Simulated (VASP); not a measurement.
# Al2Ga3P5 (I-4m2) in VASP: notebook

Al2Ga3P5 is run at these levels: PBE; tasks: single point.

Everything below comes from runs of VASP 6.6.1. Logs are shortened: lines on timing, memory, paths and dates and some standing lists are left out, and cuts for length are marked.

## 1. The cell of the first run

The structure is tetragonal, space group I-4m2 (No. 119). Conventional cell: a = 3.894 Å, b = 3.894 Å, c = 27.534 Å, α = 90.00°, β = 90.00°, γ = 90.00°. Al (site symmetry 2mm) has 4 P at 2.38 Å within 3.1 Å. Ga (site symmetry 2mm) has 4 P at 2.38 to 2.39 Å within 3.2 Å. Ga (site symmetry -4m2) has 4 P at 2.38 Å within 3.1 Å. P (site symmetry -4m2) has 4 Al at 2.38 Å within 3.1 Å. P (site symmetry 2mm) has 2 Al at 2.38 Å and 2 Ga at 2.39 Å within 3.1 Å. Within 3.1 Å of P (site symmetry 2mm) lie 4 Ga at 2.38 Å.

## 2. Single point, PBE

Contents of INCAR:

```
ALGO = Normal ; EDIFF = 1E-7
ENCUT = 520 ; GGA = PE
ISIF = 2 ; ISMEAR = 0
LASPH = True ; LCHARG = True
LELF = True ; LREAL = False
LVHAR = True ; LWAVE = False
NBANDS = 46 ; NELM = 100
PREC = Accurate ; SIGMA = 0.1
```

Contents of KPOINTS:

```
k-points
0
Gamma
  4 4 4
```

Contents of POSCAR:

```
Al2Ga3P5
1.0
    0.0000000000     -3.8940388516      0.0000000000
    3.8940388516      0.0000000000      0.0000000000
   -1.9470194258      1.9470194258     13.7670424973
Al Ga P
2 3 5
Direct
    0.7000018664      0.7000018664      0.4000037328
    0.2999981336      0.2999981336      0.5999962672
    0.9000145259      0.9000145259      0.8000290519
    0.5000000000      0.5000000000      1.0000000000
    0.0999854741      0.0999854741      0.1999709481
    0.2500000000      0.7500000000      0.5000000000
    0.8497929871      0.3497929871      0.6995859742
    0.4500202652      0.9500202652      0.9000405304
    0.0499797348      0.5499797348      0.0999594696
    0.6502070129      0.1502070129      0.3004140258
```

Potentials or basis: VASP PAW PBE potentials, release 64 (Al, Ga_d, P).

The run is started by

```console
cat potpaw_PBE.64/Al/POTCAR potpaw_PBE.64/Ga_d/POTCAR potpaw_PBE.64/P/POTCAR > POTCAR
mpirun -np 1 vasp_std > vasp.out
```

OUTCAR:

```text
EDIFF = 1E-7
   ENCUT = 520
   GGA = PE
   ISIF = 2
   ISMEAR = 0
   LASPH = True
   LREAL = False
   NELM = 100
   PREC = Accurate

 ion  position               nearest neighbor table
   1  0.700  0.700  0.400-  10 2.38  10 2.38   6 2.38   6 2.38
   2  0.300  0.300  0.600-   7 2.38   7 2.38   6 2.38   6 2.38
   3  0.900  0.900  0.800-   8 2.38   8 2.38   7 2.39   7 2.39
   4  0.500  0.500  0.000-   9 2.38   8 2.38   9 2.38   8 2.38
   5  0.100  0.100  0.200-   9 2.38   9 2.38  10 2.39  10 2.39
   6  0.250  0.750  0.500-   2 2.38   1 2.38   2 2.38   1 2.38
   7  0.850  0.350  0.700-   2 2.38   2 2.38   3 2.39   3 2.39
   8  0.450  0.950  0.900-   4 2.38   4 2.38   3 2.38   3 2.38
   9  0.050  0.550  0.100-   4 2.38   4 2.38   5 2.38   5 2.38
  10  0.650  0.150  0.300-   1 2.38   1 2.38   5 2.39   5 2.39

  LATTYP: Found a body centered tetragonal cell.
 ALAT       =     3.8940388516
 C/A-ratio  =     7.0708295536

  Lattice vectors:

 A1 = (  -1.9470194258,  -1.9470194258, -13.7670424973)
 A2 = (   1.9470194258,   1.9470194258, -13.7670424973)
 A3 = (   1.9470194258,  -1.9470194258,  13.7670424973)

Analysis of symmetry for initial positions (statically):
=====================================================================
 Subroutine PRICEL returns:
 Original cell was already a primitive cell.

 Routine SETGRP: Setting up the symmetry group for a
 body centered tetragonal supercell.

 Subroutine GETGRP returns: Found  8 space group operations
 (whereof  8 operations were pure point group operations)
 out of a pool of 16 trial point group operations.

The static configuration has the point symmetry D_2d.

Analysis of symmetry for dynamics (positions and initial velocities):
=====================================================================
 Subroutine PRICEL returns:
 Original cell was already a primitive cell.

 Routine SETGRP: Setting up the symmetry group for a
 body centered tetragonal supercell.

 Subroutine GETGRP returns: Found  8 space group operations
 (whereof  8 operations were pure point group operations)
 out of a pool of 16 trial point group operations.

The dynamic configuration has the point symmetry D_2d.

 Subroutine INISYM returns: Found  8 space group operations
 (whereof  8 operations are pure point group operations),
 and found     1 'primitive' translations

----------------------------------------------------------------------------------------

                                     Primitive cell

  volume of cell :     208.7571

  direct lattice vectors                    reciprocal lattice vectors
     0.000000000 -3.894038852  0.000000000     0.000000000 -0.256802779  0.036318621
     3.894038852  0.000000000  0.000000000     0.256802779  0.000000000  0.036318621
    -1.947019426  1.947019426 13.767042497     0.000000000  0.000000000  0.072637242

  length of vectors
     3.894038852  3.894038852 14.039701863     0.259358265  0.259358265  0.072637242

  position of ions in fractional coordinates (direct lattice)
     0.700001866  0.700001866  0.400003733
     0.299998134  0.299998134  0.599996267
     0.900014526  0.900014526  0.800029052
     0.500000000  0.500000000  0.000000000
     0.099985474  0.099985474  0.199970948
     0.250000000  0.750000000  0.500000000
     0.849792987  0.349792987  0.699585974
     0.450020265  0.950020265  0.900040530
     0.049979735  0.549979735  0.099959470
     0.650207013  0.150207013  0.300414026

  ion indices of the primitive-cell ions
   primitive index   ion index
                 1           1
                 2           2
                 3           3
                 4           4
                 5           5
                 6           6
                 7           7
                 8           8
                 9           9
                10          10

----------------------------------------------------------------------------------------

 KPOINTS: k-points

Automatic generation of k-mesh.
 Grid dimensions read from file:
 generate k-points for:    4    4    4

 Generating k-lattice:

  Cartesian coordinates                     Fractional coordinates (reciprocal lattice)
     0.000000000 -0.064200695  0.009079655     0.250000000  0.000000000  0.000000000
     0.064200695  0.000000000  0.009079655     0.000000000  0.250000000  0.000000000
     0.000000000  0.000000000  0.018159311     0.000000000  0.000000000  0.250000000

  Length of vectors
     0.064839566  0.064839566  0.018159311

  Shift w.r.t. Gamma in fractional coordinates (k-lattice)
     0.000000000  0.000000000  0.000000000

 Subroutine IBZKPT returns following result:
 ===========================================

 Found     13 irreducible k-points:

 Following reciprocal coordinates:
            Coordinates               Weight
  0.000000  0.000000  0.000000      1.000000
  0.250000  0.000000  0.000000      8.000000
  0.500000  0.000000  0.000000      4.000000
  0.250000  0.250000  0.000000      8.000000
  0.500000  0.250000  0.000000     16.000000
 -0.250000  0.250000  0.000000      4.000000
  0.500000  0.500000  0.000000      2.000000
  0.000000  0.000000  0.250000      2.000000
  0.250000  0.000000  0.250000      8.000000
  0.500000  0.000000  0.250000      4.000000
  0.250000  0.250000  0.250000      4.000000
  0.500000  0.500000  0.250000      2.000000
  0.000000  0.000000  0.500000      1.000000
   k-points           NKPTS =     13   k-points in BZ     NKDIM =     13   number of bands    NBANDS=     46
   number of dos      NEDOS =    301   number of ions     NIONS =     10
   total plane-waves  NPLWV =  97200
   dimension x,y,z NGX =    30 NGY =   30 NGZ =  108
   dimension x,y,z NGXF=    60 NGYF=   60 NGZF=  216
   ions per type =               2   3   5
   NGX,Y,Z   is equivalent  to a cutoff of  12.81, 12.81, 12.79 a.u.
   NGXF,Y,Z  is equivalent  to a cutoff of  25.62, 25.62, 25.58 a.u.
 SYSTEM =  unknown system
   PREC   = accura    normal or accurate (medium, high low for compatibility)
   ISTART =      0    job   : 0-new  1-cont  2-samecut
   ICHARG =      2    charge: 1-file 2-atom 10-const
   ISPIN  =      1    spin polarized calculation?
   LNONCOLLINEAR =      F non collinear calculations
   LSORBIT =      F    spin-orbit coupling
   LASPH  =      T    aspherical Exc in radial PAW
   ENCUT  =  520.0 eV  38.22 Ry    6.18 a.u.   7.24  7.24 26.10*2*pi/ulx,y,z
   NELM   =    100;   NELMIN=  2; NELMDL= -5     # of ELM steps
   EDIFF  = 0.1E-06   stopping-criterion for ELM
   LREAL  =      F    real-space projection
   EDIFFG = 0.1E-05   stopping-criterion for IOM
   NSW    =      0    number of steps for IOM
   IBRION =     -1    ionic relax: 0-MD 1-quasi-New 2-CG
   NFREE  =      0    steps in history (QN), initial steepest desc. (CG)
   ISIF   =      2    stress and relaxation
   ISYM   =      2    0-nonsym 1-usesym 2-fastsym
   POTIM  = 0.5000    time-step for ionic-motion
   TEBEG  =    0.0;   TEEND  =   0.0 temperature during run
   PSTRESS=    0.0 pullay stress
   NELECT =      70.0000    total number of electrons
   NUPDOWN=      -1.0000    fix difference up-down
   EMIN   =  10.00;   EMAX   =-10.00  energy-range for DOS
   EFERMI =   0.00;   METHOD = LEGACY
   ISMEAR =     0;   SIGMA  =   0.10  broadening in eV -4-tet -1-fermi 0-gaus
   EFERMI_NEDOS =   21; number of points for ismear=-14 and -15
   IALGO  =     38    algorithm
   IMIX   =      4    mixing-type and parameters
     AMIX     =   0.40;   BMIX     =  1.00
     AMIX_MAG =   1.60;   BMIX_MAG =  1.00
  volume/ion in A,a.u.               =      20.88       140.88
  Fermi-wavevector in a.u.,A,eV,Ry     =   1.137349  2.149278 17.599992  1.293563
  Thomas-Fermi vector in A             =   2.274054
   LORBIT       =      0    0 simple, 1 ext, 2 COOP (PROOUT), +10 PAW based schemes
   GGA     = PE    functional components
   LHFCALC =     F    Hartree Fock is set to
   AEXX    =    0.0000 exact exchange contribution
   IVDW    =     0    specifies the selected vdW correction
   LEPSILON=     F    determine dielectric tensor
   LRPA    =     F    only Hartree local field effects (RPA)
 non-spin polarized calculation
 Gauss-broadening in eV      SIGMA  =   0.10
  energy-cutoff  :      520.00
  volume of cell :      208.76
 maximum number of plane-waves:      5652
 NGX is ok and might be reduce to    30

 number of electron      70.0000031 magnetization

 Free energy of the ion-electron system (eV)
  ---------------------------------------------------
  ext. energy  EPLUGINS =         0.00000000
  ---------------------------------------------------
  free energy    TOTEN  =       -47.92998397 eV

  energy without entropy =      -47.92998397  energy(sigma->0) =      -47.92998397

 E-fermi :   4.8353     XC(G=0):  -9.4534

 val. band max:        4.3752750551   @ k =   0.0000   0.0000   0.0000
 cond. band min:       5.9381988162   @ k =   0.0000   0.0000   0.0000
 fundamental gap:      1.5629237611
 Fermi energy:         4.8352715283

 k-point     1 :       0.0000    0.0000    0.0000
  band No.  band energies     occupation
      1     -10.0690      2.00000
      2     -10.0426      2.00000
      3      -9.9931      2.00000
      4      -9.9745      2.00000
      5      -9.9745      2.00000
      6      -9.9617      2.00000
[... 38 lines left out ...]
     45       8.4894      0.00000
     46       8.5032      0.00000

 k-point     2 :       0.2500    0.0000    0.0000
  band No.  band energies     occupation
      1     -10.0581      2.00000
      2     -10.0386      2.00000
      3     -10.0030      2.00000
      4      -9.9898      2.00000
      5      -9.9688      2.00000
      6      -9.9624      2.00000
[... 38 lines left out ...]
     45       9.2931      0.00000
     46       9.4418      0.00000

 k-point     3 :       0.5000    0.0000    0.0000
  band No.  band energies     occupation
      1     -10.0514      2.00000
      2     -10.0456      2.00000
      3     -10.0241      2.00000
      4      -9.9932      2.00000
      5      -9.9629      2.00000
      6      -9.9598      2.00000
[... 38 lines left out ...]
     45       9.2717      0.00000
     46       9.5250      0.00000

 k-point     4 :       0.2500    0.2500    0.0000
  band No.  band energies     occupation
      1     -10.0580      2.00000
      2     -10.0457      2.00000
      3     -10.0067      2.00000
      4     -10.0023      2.00000
      5      -9.9587      2.00000
      6      -9.9574      2.00000
[... 381 lines left out ...]
     45      10.0455      0.00000
     46      10.1413      0.00000

 k-point    12 :       0.5000    0.5000    0.2500
  band No.  band energies     occupation
      1     -10.0774      2.00000
      2     -10.0774      2.00000
      3     -10.0164      2.00000
      4     -10.0163      2.00000
      5      -9.9321      2.00000
      6      -9.9321      2.00000
[... 38 lines left out ...]
     45       9.5374      0.00000
     46      10.4966      0.00000

 k-point    13 :       0.0000    0.0000    0.5000
  band No.  band energies     occupation
      1     -10.0691      2.00000
      2     -10.0425      2.00000
      3      -9.9932      2.00000
      4      -9.9745      2.00000
      5      -9.9745      2.00000
      6      -9.9617      2.00000
[... 38 lines left out ...]
     45       8.1553      0.00000
     46       8.9673      0.00000

------------------------ aborting loop because EDIFF is reached ----------------------------------------

  FORCE on cell =-STRESS in cart. coord.  units (eV):
  Direction    XX          YY          ZZ          XY          YZ          ZX
  --------------------------------------------------------------------------------------
  -------------------------------------------------------------------------------------
  Total        0.4933519      0.4933519     -0.6639146      0.0000000     -0.0000000     -0.0000000
  in kB        3.7863973      3.7863973     -5.0954387      0.0000000     -0.0000000     -0.0000000
  external PRESSURE =       0.8257853 kB  Pullay stress =       0.0000000 kB

 VOLUME and BASIS-vectors are now :
 -----------------------------------------------------------------------------
  energy-cutoff  :      520.00
  volume of cell :      208.76
      direct lattice vectors                 reciprocal lattice vectors
     0.000000000 -3.894038852  0.000000000     0.000000000 -0.256802779  0.036318621
     3.894038852  0.000000000  0.000000000     0.256802779  0.000000000  0.036318621
    -1.947019426  1.947019426 13.767042497     0.000000000  0.000000000  0.072637242

 POSITION                                       TOTAL-FORCE (eV/Angst)
 -----------------------------------------------------------------------------------
      1.94702     -1.94702      5.50687         0.000000     -0.000000     -0.004844
      0.00000      0.00000      8.26017        -0.000000      0.000000      0.004844
      1.94702     -1.94702     11.01403         0.000000     -0.000000      0.007222
      1.94702     -1.94702      0.00000         0.000000      0.000000      0.000000
      0.00000     -0.00000      2.75301        -0.000000      0.000000     -0.007222
      1.94702      0.00000      6.88352         0.000000      0.000000      0.000000
      0.00000     -1.94702      9.63123        -0.000000      0.000000     -0.017837
      1.94702     -0.00000     12.39090         0.000000      0.000000      0.000569
      1.94702      0.00000      1.37615         0.000000      0.000000     -0.000569
     -0.00000     -1.94702      4.13581         0.000000     -0.000000      0.017837
 -----------------------------------------------------------------------------------
    total drift:                                0.000005      0.000005      0.000000

  FREE ENERGIE OF THE ION-ELECTRON SYSTEM (eV)
  ---------------------------------------------------
  free  energy   TOTEN  =       -47.9299839704 eV

  energy  without entropy=      -47.9299839704  energy(sigma->0) =      -47.92998397
```

Wall time 77 s (1 thread of Intel Xeon 6975P-C (Granite Rapids), shared host); peak memory 0.34 GiB.

What came out:

```yaml
Free_energy: -47.9300 eV
Pressure: 0.1 GPa
Largest_force: 0.018 eV/Å
Band_gap_on_the_k_mesh: 1.56 eV
```

Forces in eV/Å, atoms in the order of the input:
```
Al   0.000  0.000 -0.005
Al   0.000  0.000  0.005
Ga   0.000  0.000  0.007
Ga   0.000  0.000  0.000
Ga   0.000  0.000 -0.007
P    0.000  0.000  0.000
P    0.000  0.000 -0.018
P    0.000  0.000  0.001
P    0.000  0.000 -0.001
P    0.000  0.000  0.018
```

Levels at points of the mesh, in eV from the valence-band top:
```
           k point  band 32  band 33  band 34  band 35  band 36  band 37  band 38  band 39
(0.00, 0.00, 0.00)    -1.09    -0.02     0.00     0.00     1.56     1.91     2.05     2.37
(0.50, 0.00, 0.00)    -0.97    -0.96    -0.94    -0.93     1.93     2.51     2.74     3.37
(0.50, 0.50, 0.00)    -2.68    -2.64    -2.39    -2.38     1.62     2.02     2.19     2.53
(0.00, 0.00, 0.50)    -0.52    -0.52    -0.27    -0.27     1.61     1.97     2.10     2.26
```

## 3. Single point, PBE

This run uses another cell than the first one, of 18.71 Å³/atom.

Contents of INCAR:

```
  ALGO = Normal
  EDIFF = 1E-6
  ENCUT = 520
  GGA = PE
  ISIF = 2
  ISMEAR = 0
  LASPH = True
  LCHARG = True
  LELF = True
  LREAL = False
  LVHAR = True
  LWAVE = False
  NBANDS = 46
  NELM = 60
  PREC = Accurate
  SIGMA = 0.1
```

Contents of KPOINTS:

```
k-points
0
Gamma
  6 6 6
```

Contents of POSCAR:

```
Al2Ga3P5
1.0
   -1.8770401500      1.8770401500     13.2726782100
    1.8770401500     -1.8770401500     13.2726782100
    1.8770401500      1.8770401500    -13.2726782100
Al Ga P
2 3 5
Direct
    0.7000000000      0.7000000000      0.0000000000
    0.3000000000      0.3000000000      0.0000000000
    0.9000000000      0.9000000000      0.0000000000
    0.5000000000      0.5000000000      0.0000000000
    0.1000000000      0.1000000000      0.0000000000
    0.2500000000      0.7500000000      0.5000000000
    0.8500000000      0.3500000000      0.5000000000
    0.4500000000      0.9500000000      0.5000000000
    0.0500000000      0.5500000000      0.5000000000
    0.6500000000      0.1500000000      0.5000000000
```

Potentials or basis: VASP PAW PBE potentials, release 64 (Al, Ga_d, P).

The run is started by

```console
cat potpaw_PBE.64/Al/POTCAR potpaw_PBE.64/Ga_d/POTCAR potpaw_PBE.64/P/POTCAR > POTCAR
mpirun -np 1 vasp_std > vasp.out
```

Wall time 39 min (1 thread of Intel Xeon 6975P-C (Granite Rapids), shared host); peak memory 2 GiB.

Results (log left out):

```yaml
Free_energy: -47.4320 eV
Pressure: 10.9 GPa
Largest_force: 0.039 eV/Å
Band_gap_on_the_k_mesh: 1.37 eV
```

Forces in eV/Å, atoms in the order of the input:
```
Al   0.000  0.000 -0.031
Al   0.000  0.000  0.031
Ga   0.000  0.000  0.039
Ga   0.000  0.000  0.000
Ga   0.000  0.000 -0.039
P    0.000  0.000  0.000
P    0.000  0.000 -0.038
P    0.000  0.000  0.014
P    0.000  0.000 -0.014
P    0.000  0.000  0.038
```

Stress tensor (GPa, compression positive):
```
11.00  0.00  0.00
 0.00 11.00  0.00
 0.00  0.00 10.80
```

Levels at points of the mesh, in eV from the valence-band top:
| k point | band 33 | band 34 | band 35 | band 36 | band 37 | band 38 |
| --- | --- | --- | --- | --- | --- | --- |
| (0.00, 0.00, 0.00) | -0.02 | 0.00 | 0.00 | 1.38 | 1.75 | 2.27 |
| (0.50, 0.00, 0.00) | -1.09 | -1.07 | -1.06 | 2.30 | 2.90 | 3.09 |
| (0.50, 0.50, 0.00) | -3.02 | -2.72 | -2.71 | 1.38 | 1.94 | 2.00 |
| (0.50, 0.50, 0.50) | -0.63 | -0.30 | -0.30 | 1.37 | 1.88 | 2.00 |

Caveat: the cell stands under pressure. A k mesh can miss the band edges.

(Continued in part 2 of 2.)
